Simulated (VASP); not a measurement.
# ZnSe2 (P1) in VASP: single point with r2SCAN

Aim: the single point of ZnSe2 with r2SCAN.

All numbers are computed with VASP 6.6.1; they aren't measurements. Logs are shortened: lines on timing, memory, paths and dates and some standing lists are left out, and cuts for length are marked.

### 1 The cell of the first run

The typed cell holds 12 atoms: a = 6.374 Å, b = 6.374 Å, c = 6.374 Å, α = 90.00°, β = 90.00°, γ = 90.00°.

### 2 Single point, r2SCAN

Contents of POSCAR:

```
ZnSe2
1.0
    6.3741290000      0.0000000000      0.0000000000
    0.0000000000      6.3741290000      0.0000000000
    0.0000000000      0.0000000000      6.3741290000
Zn Se
4 8
Direct
    0.5000000000      0.5000000000      0.0000000000
    0.5000000000      0.0000000000      0.5000000000
    0.0000000000      0.5000000000      0.5000000000
    0.0000000000      0.0000000000      0.0000000000
    0.1085230000      0.8914770000      0.3914770000
    0.8914770000      0.3914770000      0.1085230000
    0.3914770000      0.1085230000      0.8914770000
    0.6085230000      0.6085230000      0.6085230000
    0.8993212090      0.1085230000      0.6085230000
    0.1085230000      0.6085230000      0.8914770000
    0.6085230000      0.8914770000      0.1085230000
    0.3914770000      0.3914770000      0.3914770000
```

Contents of INCAR.step1:

```
SYSTEM = ZnSe2
ALGO     = Normal         ! electronic algorithm
EDIFF    = 1E-4           ! SCF threshold, eV
ENCUT    = 520            ! plane-wave cutoff, eV
GGA      = PE             ! functional
ISMEAR   = 0              ! smearing method
LASPH    = .True.         ! aspherical terms in the spheres
LCHARG   = .False.        ! write CHGCAR
LREAL    = .False.        ! projectors in reciprocal space
LWAVE    = .True.         ! write WAVECAR
NBANDS   = 60             ! bands
NELM     = 100            ! most SCF steps
PREC     = Accurate       ! precision mode
SIGMA    = 0.05           ! smearing width, eV
```

Contents of INCAR.step2:

```
SYSTEM = ZnSe2
ALGO     = Normal         ! electronic algorithm
EDIFF    = 1E-6           ! SCF threshold, eV
ENCUT    = 520            ! plane-wave cutoff, eV
ISIF     = 2              ! what is computed and relaxed
ISMEAR   = 0              ! smearing method
ISTART   = 1            
LASPH    = .True.         ! aspherical terms in the spheres
LCHARG   = .False.        ! write CHGCAR
LMIXTAU  = .True.       
LREAL    = .False.        ! projectors in reciprocal space
LWAVE    = .False.        ! write WAVECAR
METAGGA  = R2SCAN         ! meta-GGA
NBANDS   = 60             ! bands
NELM     = 100            ! most SCF steps
PREC     = Accurate       ! precision mode
SIGMA    = 0.05           ! smearing width, eV
```

Contents of KPOINTS:

```
k-points
0
Gamma
  4 4 4
  0 0 0
```

Potentials or basis: VASP PAW PBE potentials, release 64 (Zn, Se).

Started as:

```sh
cat potpaw_PBE.64/Zn/POTCAR potpaw_PBE.64/Se/POTCAR > POTCAR
cp INCAR.step1 INCAR
mpirun -np 1 vasp_std > vasp.out
cp INCAR.step2 INCAR
mpirun -np 1 vasp_std > vasp.out
```

OUTCAR:

```text
SYSTEM = ZnSe2
   EDIFF = 1E-6
   ENCUT = 520
   ISIF = 2
   ISMEAR = 0
   ISTART = 1
   LASPH = .True.
   LREAL = .False.
   METAGGA = R2SCAN
   NELM = 100
   PREC = Accurate

 ion  position               nearest neighbor table
   1  0.500  0.500  0.000-   6 2.68   7 2.68   8 2.68  10 2.68  11 2.68  12 2.68
   2  0.500  0.000  0.500-   5 2.68   7 2.68   8 2.68  11 2.68  12 2.68   9 2.73
   3  0.000  0.500  0.500-   9 2.67   6 2.68   8 2.68   5 2.68  10 2.68  12 2.68
   4  0.000  0.000  0.000-   9 2.67   6 2.68   7 2.68   5 2.68  10 2.68  11 2.68
   5  0.109  0.891  0.391-   9 2.37   3 2.68   4 2.68   2 2.68
   6  0.891  0.391  0.109-  10 2.40   3 2.68   4 2.68   1 2.68
   7  0.391  0.109  0.891-  11 2.40   2 2.68   4 2.68   1 2.68
   8  0.609  0.609  0.609-  12 2.40   2 2.68   3 2.68   1 2.68
   9  0.899  0.109  0.609-   5 2.37   4 2.67   3 2.67   2 2.73
  10  0.109  0.609  0.891-   6 2.40   3 2.68   4 2.68   1 2.68
  11  0.609  0.891  0.109-   7 2.40   2 2.68   4 2.68   1 2.68
  12  0.391  0.391  0.391-   8 2.40   2 2.68   3 2.68   1 2.68

  LATTYP: Found a simple cubic cell.
 ALAT       =     6.3741290000

  Lattice vectors:

 A1 = (   6.3741290000,   0.0000000000,   0.0000000000)
 A2 = (   0.0000000000,   6.3741290000,   0.0000000000)
 A3 = (   0.0000000000,   0.0000000000,   6.3741290000)

Analysis of symmetry for initial positions (statically):
=====================================================================
 Subroutine PRICEL returns:
 Original cell was already a primitive cell.

 Routine SETGRP: Setting up the symmetry group for a
 simple cubic supercell.

 Subroutine GETGRP returns: Found  1 space group operations
 (whereof  1 operations were pure point group operations)
 out of a pool of 48 trial point group operations.

The static configuration has the point symmetry C_1 .

Analysis of symmetry for dynamics (positions and initial velocities):
=====================================================================
 Subroutine PRICEL returns:
 Original cell was already a primitive cell.

 Routine SETGRP: Setting up the symmetry group for a
 simple cubic supercell.

 Subroutine GETGRP returns: Found  1 space group operations
 (whereof  1 operations were pure point group operations)
 out of a pool of 48 trial point group operations.

The dynamic configuration has the point symmetry C_1 .

 Subroutine INISYM returns: Found  1 space group operations
 (whereof  1 operations are pure point group operations),
 and found     1 'primitive' translations

----------------------------------------------------------------------------------------

                                     Primitive cell

  volume of cell :     258.9778

  direct lattice vectors                    reciprocal lattice vectors
     6.374129000  0.000000000  0.000000000     0.156884180  0.000000000  0.000000000
     0.000000000  6.374129000  0.000000000     0.000000000  0.156884180  0.000000000
     0.000000000  0.000000000  6.374129000     0.000000000  0.000000000  0.156884180

  length of vectors
     6.374129000  6.374129000  6.374129000     0.156884180  0.156884180  0.156884180

  position of ions in fractional coordinates (direct lattice)
     0.500000000  0.500000000  0.000000000
     0.500000000  0.000000000  0.500000000
     0.000000000  0.500000000  0.500000000
     0.000000000  0.000000000  0.000000000
     0.108523000  0.891477000  0.391477000
     0.891477000  0.391477000  0.108523000
     0.391477000  0.108523000  0.891477000
     0.608523000  0.608523000  0.608523000
     0.899321209  0.108523000  0.608523000
     0.108523000  0.608523000  0.891477000
     0.608523000  0.891477000  0.108523000
     0.391477000  0.391477000  0.391477000

  ion indices of the primitive-cell ions
   primitive index   ion index
                 1           1
                 2           2
                 3           3
                 4           4
                 5           5
                 6           6
                 7           7
                 8           8
                 9           9
                10          10
                11          11
                12          12

----------------------------------------------------------------------------------------

 KPOINTS: k-points

Automatic generation of k-mesh.
 Grid dimensions read from file:
 generate k-points for:    4    4    4

 Generating k-lattice:

  Cartesian coordinates                     Fractional coordinates (reciprocal lattice)
     0.039221045  0.000000000  0.000000000     0.250000000  0.000000000  0.000000000
     0.000000000  0.039221045  0.000000000     0.000000000  0.250000000  0.000000000
     0.000000000  0.000000000  0.039221045     0.000000000  0.000000000  0.250000000

  Length of vectors
     0.039221045  0.039221045  0.039221045

  Shift w.r.t. Gamma in fractional coordinates (k-lattice)
     0.000000000  0.000000000  0.000000000

 Subroutine IBZKPT returns following result:
 ===========================================

 Found     36 irreducible k-points:

 Following reciprocal coordinates:
            Coordinates               Weight
  0.000000  0.000000  0.000000      1.000000
  0.250000  0.000000  0.000000      2.000000
  0.000000  0.250000  0.000000      2.000000
  0.000000  0.000000  0.250000      2.000000
  0.500000  0.000000  0.000000      1.000000
  0.000000  0.500000  0.000000      1.000000
[... 16 lines left out ...]
  0.250000  0.250000  0.250000      2.000000
 -0.250000  0.250000  0.250000      2.000000
 [... further k-points ...]
   k-points           NKPTS =     36   k-points in BZ     NKDIM =     36   number of bands    NBANDS=     60
   number of dos      NEDOS =    301   number of ions     NIONS =     12
   total plane-waves  NPLWV = 110592
   dimension x,y,z NGX =    48 NGY =   48 NGZ =   48
   dimension x,y,z NGXF=    96 NGYF=   96 NGZF=   96
   ions per type =               4   8
   NGX,Y,Z   is equivalent  to a cutoff of  12.52, 12.52, 12.52 a.u.
   NGXF,Y,Z  is equivalent  to a cutoff of  25.04, 25.04, 25.04 a.u.
 SYSTEM =  ZnSe2
   PREC   = accura    normal or accurate (medium, high low for compatibility)
   ISTART =      1    job   : 0-new  1-cont  2-samecut
   ICHARG =      0    charge: 1-file 2-atom 10-const
   ISPIN  =      1    spin polarized calculation?
   LNONCOLLINEAR =      F non collinear calculations
   LSORBIT =      F    spin-orbit coupling
   LASPH  =      T    aspherical Exc in radial PAW
   ENCUT  =  520.0 eV  38.22 Ry    6.18 a.u.  11.85 11.85 11.85*2*pi/ulx,y,z
   NELM   =    100;   NELMIN=  2; NELMDL=  0     # of ELM steps
   EDIFF  = 0.1E-05   stopping-criterion for ELM
   LREAL  =      F    real-space projection
   EDIFFG = 0.1E-04   stopping-criterion for IOM
   NSW    =      0    number of steps for IOM
   IBRION =     -1    ionic relax: 0-MD 1-quasi-New 2-CG
   NFREE  =      0    steps in history (QN), initial steepest desc. (CG)
   ISIF   =      2    stress and relaxation
   ISYM   =      2    0-nonsym 1-usesym 2-fastsym
   POTIM  = 0.5000    time-step for ionic-motion
   TEBEG  =    0.0;   TEEND  =   0.0 temperature during run
   PSTRESS=    0.0 pullay stress
   NELECT =      96.0000    total number of electrons
   NUPDOWN=      -1.0000    fix difference up-down
   EMIN   =  10.00;   EMAX   =-10.00  energy-range for DOS
   EFERMI =   0.00;   METHOD = LEGACY
   ISMEAR =     0;   SIGMA  =   0.05  broadening in eV -4-tet -1-fermi 0-gaus
   EFERMI_NEDOS =   21; number of points for ismear=-14 and -15
   IALGO  =     38    algorithm
   IMIX   =      4    mixing-type and parameters
     AMIX     =   0.40;   BMIX     =  1.00
     AMIX_MAG =   1.60;   BMIX_MAG =  1.00
  volume/ion in A,a.u.               =      21.58       145.64
  Fermi-wavevector in a.u.,A,eV,Ry     =   1.176010  2.222337 18.816855  1.383000
  Thomas-Fermi vector in A             =   2.312381
   LORBIT       =      0    0 simple, 1 ext, 2 COOP (PROOUT), +10 PAW based schemes
   METAGGA = R2SCAN    functional components
   LHFCALC =     F    Hartree Fock is set to
   AEXX    =    0.0000 exact exchange contribution
   IVDW    =     0    specifies the selected vdW correction
   LEPSILON=     F    determine dielectric tensor
   LRPA    =     F    only Hartree local field effects (RPA)
 non-spin polarized calculation
 Gauss-broadening in eV      SIGMA  =   0.05
  energy-cutoff  :      520.00
  volume of cell :      258.98
 maximum number of plane-waves:      7012
   NGX = 23   NGY = 23   NGZ = 23

 number of electron      96.0000167 magnetization

 Free energy of the ion-electron system (eV)
  ---------------------------------------------------
  ext. energy  EPLUGINS =         0.00000000
  ---------------------------------------------------
  free energy    TOTEN  =      -155.18241589 eV

  energy without entropy =     -155.18241589  energy(sigma->0) =     -155.18241589

 E-fermi :   3.4310     XC(G=0): -10.4073

 val. band max:        3.2137188931   @ k =   0.0000   0.0000   0.0000
 cond. band min:       4.3430058775   @ k =   0.2500   0.2500   0.2500
 fundamental gap:      1.1292869844
 Fermi energy:         3.4309636056

 k-point     1 :       0.0000    0.0000    0.0000
  band No.  band energies     occupation
      1     -12.5222      2.00000
      2     -11.5621      2.00000
      3     -11.4850      2.00000
      4     -11.4803      2.00000
      5      -9.1868      2.00000
      6      -9.1828      2.00000
[... 52 lines left out ...]
     59       8.4824      0.00000
     60       9.7413      0.00000

 k-point     2 :       0.2500    0.0000    0.0000
  band No.  band energies     occupation
      1     -12.3980      2.00000
      2     -11.6963      2.00000
      3     -11.5091      2.00000
      4     -11.4668      2.00000
      5      -9.1739      2.00000
      6      -9.1558      2.00000
[... 1383 lines left out ...]
      4     -11.5901      2.00000
      5      -9.2108      2.00000
      6      -9.2066      2.00000
[... 52 lines left out ...]
     59       8.8402      0.00000
     60       9.3117      0.00000

 [... further k-points ...]

------------------------ aborting loop because EDIFF is reached ----------------------------------------

  FORCE on cell =-STRESS in cart. coord.  units (eV):
  Direction    XX          YY          ZZ          XY          YZ          ZX
  --------------------------------------------------------------------------------------
  -------------------------------------------------------------------------------------
  Total       -3.2882120     -3.4565455     -3.4149490     -0.2247606      0.1026138     -0.2152540
  in kB      -20.3426649    -21.3840671    -21.1267288     -1.3904913      0.6348248     -1.3316780
  external PRESSURE =     -20.9511536 kB  Pullay stress =       0.0000000 kB

 VOLUME and BASIS-vectors are now :
 -----------------------------------------------------------------------------
  energy-cutoff  :      520.00
  volume of cell :      258.98
      direct lattice vectors                 reciprocal lattice vectors
     6.374129000  0.000000000  0.000000000     0.156884180  0.000000000  0.000000000
     0.000000000  6.374129000  0.000000000     0.000000000  0.156884180  0.000000000
     0.000000000  0.000000000  6.374129000     0.000000000  0.000000000  0.156884180

 POSITION                                       TOTAL-FORCE (eV/Angst)
 -----------------------------------------------------------------------------------
      3.18706      3.18706      0.00000        -0.001365     -0.004485      0.000755
      3.18706      0.00000      3.18706         0.036091      0.007208      0.011419
      0.00000      3.18706      3.18706         0.005087      0.002737      0.001472
      0.00000      0.00000      0.00000         0.005656     -0.006987      0.005320
      0.69174      5.68239      2.49532         0.048793     -0.003533     -0.003591
      5.68239      2.49532      0.69174         0.119663      0.123905     -0.131308
      2.49532      0.69174      5.68239         0.149793     -0.131529      0.123767
      3.87880      3.87880      3.87880        -0.100337     -0.123158     -0.124632
      5.73239      0.69174      3.87880        -0.222909     -0.008597     -0.008519
      0.69174      3.87880      5.68239        -0.113459     -0.117928      0.134937
      3.87880      5.68239      0.69174        -0.086492      0.135128     -0.126567
      2.49532      2.49532      2.49532         0.159477      0.127239      0.116946
 -----------------------------------------------------------------------------------
    total drift:                                0.002146      0.000958      0.000794

  FREE ENERGIE OF THE ION-ELECTRON SYSTEM (eV)
  ---------------------------------------------------
  free  energy   TOTEN  =      -155.1824158866 eV

  energy  without entropy=     -155.1824158866  energy(sigma->0) =     -155.18241589
```

It took 50 min on 1 thread of Intel Xeon 8259CL, shared host; peak memory 0.63 GiB.

Results:

- Free energy: -155.1824 eV
- Pressure: -2.1 GPa
- Largest force: 0.235 eV/Å
- Band gap on the k mesh: 1.13 eV (least direct gap 1.35 eV)

Forces in eV/Å, atoms in the order of the input:
```
Zn  -0.001 -0.004  0.001
Zn   0.036  0.007  0.011
Zn   0.005  0.003  0.001
Zn   0.006 -0.007  0.005
Se   0.049 -0.004 -0.004
Se   0.120  0.124 -0.131
Se   0.150 -0.132  0.124
Se  -0.100 -0.123 -0.125
Se  -0.223 -0.009 -0.009
Se  -0.113 -0.118  0.135
Se  -0.086  0.135 -0.127
Se   0.159  0.127  0.117
```

Stress tensor (GPa, compression positive):
```
-2.03 -0.14 -0.13
-0.14 -2.14  0.06
-0.13  0.06 -2.11
```

Caveat: the PAW data sets were made with another functional, which shifts forces and pressure a little.
